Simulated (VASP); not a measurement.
Runs of VASP 6.6.1 on Cs4I. The structure is that of space group Pm-3m (No. 221), or close to it. The cells are those of the table. 

| cell | k mesh | further INCAR settings | gap on the mesh (eV) | pressure (GPa) |
| --- | --- | --- | --- | --- |
| a = 7.592 Å, 5 atoms | 6 × 6 × 6 | ALGO = Fast; EDIFF = 1e-07; NBANDS = 30 | none | (a) |
| a = 7.674 Å, 5 atoms | 6 × 6 × 6 | ALGO = Fast; EDIFF = 1e-06; NBANDS = 30 | none | 0.3 |
| a = 7.755 Å, 5 atoms | 6 × 6 × 6 | ALGO = Fast; EDIFF = 1e-06; NBANDS = 30 | none | 0.1 |
| a = 7.740 Å, 5 atoms | 4 × 4 × 4 | ALGO = Fast; EDIFF = 1e-07; NBANDS = 30 | none | 0.1 |
| a = 7.507 Å, 5 atoms | 6 × 6 × 6 | ALGO = Fast; EDIFF = 1e-06; NBANDS = 30 | none | 0.6 |

Alike in all rows: task single point; level PBE; potentials or basis VASP PAW PBE potentials, release 64 (Cs_sv, I); no spin polarisation; cutoff (eV) 520; smearing gaussian 0.1 eV.

Fill in the values left out.

(a) 0.4.

Caveats: spin-orbit coupling is left out, which moves the levels of the heavy elements.

A k mesh can miss the band edges, and the runs leave out spin-orbit coupling on Cs, I.

A gap of «none» marks levels without a gap at the run's occupations.

Time and hardware: 5 timed runs behind this (PBE single point; inputs of 5 atoms) took 7.2 to 9.6 min of wall time each (median 8.7 min), on one MPI rank of virtual AMD Turin. Launch command: `mpirun -np 1 vasp_std > vasp.out`. The hosts were shared with other jobs.
